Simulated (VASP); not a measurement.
A run of VASP 6.6.1 is set up as follows.

The input INCAR:

```
  PREC = Accurate
  ENCUT = 520
  EDIFF = 1E-6
  ISMEAR = -1
  SIGMA = 0.02
  LREAL = False
  LASPH = True
  NELM = 60
  ALGO = Normal
  ISIF = 2
  LWAVE = False
  LCHARG = True
  GGA = PE
  LELF = True
  LVHAR = True
  NBANDS = 16
```

The input KPOINTS:

```
Automatic mesh
0
Gamma
  8 8 8
```

The input POSCAR:

```
GaP
1.0
    0.0682715257      2.7254102088      2.7254102088
    2.7254102088      0.0682715257      2.7254102088
    2.7936817345      2.7936817345      0.0000000000
Ga P
1 1
Direct
    0.0033231162      0.0033231162     -0.0033231162
    0.2466768838      0.2466768838      0.2533231162
```

Potentials or basis: VASP PAW PBE potentials, release 64 (Ga_d, P).

Run with:

```bash
$ cat potpaw_PBE.64/Ga_d/POTCAR potpaw_PBE.64/P/POTCAR > POTCAR
$ mpirun -np 1 vasp_std > vasp.out
```

**Question.** Predict the band gap on the k mesh.

**Answer.** 1.13 eV, indirect (least direct gap 1.53 eV).

**Question.** What does it give for the largest force?

**Answer.** 0.026 eV/Å.

Forces on the atoms (eV/Å):
```
Ga   0.000  0.000  0.026
P    0.000  0.000 -0.026
```

Caveat: the cell differs from its parent crystal (shear xy strain +5.0%). A k mesh can miss the band edges.

Timing: the PBE single point behind this (2 atoms in its input) took 27 s (wall time) on one MPI rank of Intel Xeon 6975P-C (Granite Rapids). The host was shared with other jobs, which can slow a run.
